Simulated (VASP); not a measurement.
# LiF (Fm-3m) in VASP: single point with PBE0

Aim: the single point of LiF with PBE0.

All numbers are computed with VASP 6.6.1; they aren't measurements. Logs are shortened: lines on timing, memory, paths and dates and some standing lists are left out, and cuts for length are marked.

## 1. The cell of the first run

Symmetry: Fm-3m, No. 225, cubic system. The conventional cell has a = 4.067 Å, b = 4.067 Å, c = 4.067 Å, α = 90.00°, β = 90.00°, γ = 90.00°. Within 2.7 Å of Li (site symmetry m-3m) lie 6 F at 2.03 Å. Within 2.7 Å of F (site symmetry m-3m) lie 6 Li at 2.03 Å.

## 2. Single point, PBE0

POSCAR

```
LiF
1.0
    0.0000000000      2.0335666401      2.0335666401
    2.0335666401      0.0000000000      2.0335666401
    2.0335666401      2.0335666401      0.0000000000
Li F
1 1
Direct
    0.0000000000      0.0000000000      0.0000000000
    0.5000000000      0.5000000000      0.5000000000
```

INCAR.step1

```
PREC = Accurate
ENCUT = 650
EDIFF = 1E-5
ISMEAR = 0
SIGMA = 0.01
LREAL = False
LASPH = True
NELM = 120
ALGO = Normal
ISIF = 2
LWAVE = True
LCHARG = False
NBANDS = 12
GGA = PE
GGA_COMPAT = False
```

INCAR.step2

```
PREC = Accurate
ENCUT = 650
EDIFF = 1E-6
ISMEAR = 0
SIGMA = 0.01
LREAL = False
LASPH = True
NELM = 120
ALGO = Normal
ISIF = 2
LWAVE = False
LCHARG = False
GGA = PE
LHFCALC = True
AEXX = 0.25
PRECFOCK = Normal
NBANDS = 12
ISTART = 1
GGA_COMPAT = False
```

KPOINTS

```
regular mesh
0
Gamma
  6 6 6
```

Potentials or basis: VASP PAW PBE potentials, release 64 (Li_sv, F).

On the command line:

```sh
> cat potpaw_PBE.64/Li_sv/POTCAR potpaw_PBE.64/F/POTCAR > POTCAR
> cp INCAR.step1 INCAR
> mpirun -np 1 vasp_std > vasp.out
> cp INCAR.step2 INCAR
> mpirun -np 1 vasp_std > vasp.out
```

OUTCAR:

```text
PREC = Accurate
   ENCUT = 650
   EDIFF = 1E-6
   ISMEAR = 0
   LREAL = False
   LASPH = True
   NELM = 120
   ISIF = 2
   GGA = PE
   LHFCALC = True
   AEXX = 0.25
   PRECFOCK = Normal
   ISTART = 1

 ion  position               nearest neighbor table
   1  0.000  0.000  0.000-   2 2.03   2 2.03   2 2.03   2 2.03   2 2.03   2 2.03
   2  0.500  0.500  0.500-   1 2.03   1 2.03   1 2.03   1 2.03   1 2.03   1 2.03

  LATTYP: Found a face centered cubic cell.
 ALAT       =     4.0671332802

  Lattice vectors:

 A1 = (   0.0000000000,   2.0335666401,   2.0335666401)
 A2 = (   2.0335666401,   0.0000000000,   2.0335666401)
 A3 = (   2.0335666401,   2.0335666401,   0.0000000000)

Analysis of symmetry for initial positions (statically):
=====================================================================
 Subroutine PRICEL returns:
 Original cell was already a primitive cell.

 Routine SETGRP: Setting up the symmetry group for a
 face centered cubic supercell.

 Subroutine GETGRP returns: Found 48 space group operations
 (whereof 48 operations were pure point group operations)
 out of a pool of 48 trial point group operations.

The static configuration has the point symmetry O_h .

Analysis of symmetry for dynamics (positions and initial velocities):
=====================================================================
 Subroutine PRICEL returns:
 Original cell was already a primitive cell.

 Routine SETGRP: Setting up the symmetry group for a
 face centered cubic supercell.

 Subroutine GETGRP returns: Found 48 space group operations
 (whereof 48 operations were pure point group operations)
 out of a pool of 48 trial point group operations.

The dynamic configuration has the point symmetry O_h .

 Subroutine INISYM returns: Found 48 space group operations
 (whereof 48 operations are pure point group operations),
 and found     1 'primitive' translations

----------------------------------------------------------------------------------------

                                     Primitive cell

  volume of cell :      16.8192

  direct lattice vectors                    reciprocal lattice vectors
     0.000000000  2.033566640  2.033566640    -0.245873428  0.245873428  0.245873428
     2.033566640  0.000000000  2.033566640     0.245873428 -0.245873428  0.245873428
     2.033566640  2.033566640  0.000000000     0.245873428  0.245873428 -0.245873428

  length of vectors
     2.875897522  2.875897522  2.875897522     0.425865269  0.425865269  0.425865269

[... 88 lines left out ...]
   IALGO  =     38    algorithm
   IMIX   =      1    mixing-type and parameters
     AMIX     =   0.40;   BMIX     =  1.00
     AMIX_MAG =   1.60;   BMIX_MAG =  1.00
  volume/ion in A,a.u.               =       8.41        56.75
  Fermi-wavevector in a.u.,A,eV,Ry     =   1.376596  2.601389 25.783256  1.895016
  Thomas-Fermi vector in A             =   2.501826
   LORBIT       =      0    0 simple, 1 ext, 2 COOP (PROOUT), +10 PAW based schemes
   GGA     = PE    functional components
   LHFCALC =     T    Hartree Fock is set to
   PRECFOCK=normal    Normal, Fast or Accurate (Low or Medium for compatibility)
   ENCUT4O =  -1.0   cutoff for four orbital integrals eV
   NKREDX  =     1    reduce k-point grid by
   NKREDY  =     1    reduce k-point grid by
   NKREDZ  =     1    reduce k-point grid by
   AEXX    =    0.2500 exact exchange contribution
   HFSCREEN=    0.0000 screening length (either q_TF or 0.3 A-1)
   HFSCREENC=   0.0000 screening length for correlation (either q_TF or 0.3 A-1)
   ENCUTFOCK=  -1.0 apply spherical cutoff to Coloumb kernel
   IVDW    =     0    specifies the selected vdW correction
   LEPSILON=     F    determine dielectric tensor
   LRPA    =     F    only Hartree local field effects (RPA)
 non-spin polarized calculation
 Gauss-broadening in eV      SIGMA  =   0.01
  energy-cutoff  :      650.00
  volume of cell :       16.82
 maximum number of plane-waves:       641
  NGX = 18; NGY = 18; NGZ = 18

 number of electron       9.9999992 magnetization

 Free energy of the ion-electron system (eV)
  ---------------------------------------------------
  ext. energy  EPLUGINS =         0.00000000
  ---------------------------------------------------
  free energy    TOTEN  =       -11.91624989 eV

  energy without entropy =      -11.91624989  energy(sigma->0) =      -11.91624989

 E-fermi :  -3.1418     XC(G=0):  -7.6857

 val. band max:       -3.3264111493   @ k =   0.0000   0.0000   0.0000
 cond. band min:       8.5509732390   @ k =   0.0000   0.0000   0.0000
 fundamental gap:     11.8773843883
 Fermi energy:        -3.1418437465

 k-point     1 :       0.0000    0.0000    0.0000
  band No.  band energies     occupation
      1     -46.3673      2.00000
      2     -24.8254      2.00000
      3      -3.3264      2.00000
      4      -3.3264      2.00000
      5      -3.3264      2.00000
      6       8.5510      0.00000
      7      23.6927      0.00000
      8      23.6927      0.00000
      9      23.6927      0.00000
     10      23.9836      0.00000
     11      23.9836      0.00000
     12      23.9836      0.00000
[... 211 lines left out ...]
 k-point    16 :      -0.3333    0.5000    0.1667
  band No.  band energies     occupation
      1     -46.2999      2.00000
      2     -24.1569      2.00000
      3      -5.8879      2.00000
      4      -4.8941      2.00000
      5      -4.2012      2.00000
      6      14.6114      0.00000
      7      15.1050      0.00000
      8      17.1230      0.00000
      9      19.2100      0.00000
     10      23.6478      0.00000
     11      31.1981      0.00000
     12      33.6344      0.00000

------------------------ aborting loop because EDIFF is reached ----------------------------------------

  FORCE on cell =-STRESS in cart. coord.  units (eV):
  Direction    XX          YY          ZZ          XY          YZ          ZX
  --------------------------------------------------------------------------------------
  -------------------------------------------------------------------------------------
  Total       -0.4029519     -0.4029519     -0.4029519      0.0000000      0.0000000     -0.0000000
  in kB      -38.3847330    -38.3847330    -38.3847330      0.0000000      0.0000000     -0.0000000
  external PRESSURE =     -38.3847330 kB  Pullay stress =       0.0000000 kB

 VOLUME and BASIS-vectors are now :
 -----------------------------------------------------------------------------
  energy-cutoff  :      650.00
  volume of cell :       16.82
      direct lattice vectors                 reciprocal lattice vectors
     0.000000000  2.033566640  2.033566640    -0.245873428  0.245873428  0.245873428
     2.033566640  0.000000000  2.033566640     0.245873428 -0.245873428  0.245873428
     2.033566640  2.033566640  0.000000000     0.245873428  0.245873428 -0.245873428

 POSITION                                       TOTAL-FORCE (eV/Angst)
 -----------------------------------------------------------------------------------
      0.00000      0.00000      0.00000        -0.000000      0.000000     -0.000000
      2.03357      2.03357      2.03357         0.000000      0.000000      0.000000
 -----------------------------------------------------------------------------------
    total drift:                               -0.000000     -0.000000     -0.000001

  FREE ENERGIE OF THE ION-ELECTRON SYSTEM (eV)
  ---------------------------------------------------
  free  energy   TOTEN  =       -11.9162498934 eV

  energy  without entropy=      -11.9162498934  energy(sigma->0) =      -11.91624989
```

Wall time 7.6 min (1 thread of Intel Xeon 8481C, shared host); peak memory 0.14 GiB.

What came out:

- Free energy: -11.9162 eV
- Pressure: -3.8 GPa
- Band gap on the k mesh: 11.88 eV

Levels at points of the mesh, in eV from the valence-band top:
```csv
k point,band 3,band 4,band 5,band 6,band 7,band 8
"(0.00, 0.00, 0.00)",0.00,0.00,0.00,11.88,27.02,27.02
"(0.50, 0.00, 0.00)",-2.58,-0.24,-0.24,13.71,19.80,21.94
"(0.50, 0.50, 0.00)",-3.01,-1.01,-1.01,17.89,19.37,20.39
```

Caveat: the k points lie up to 0.45 Å⁻¹ apart; the PAW data sets were made with another functional, which shifts forces and pressure a little.
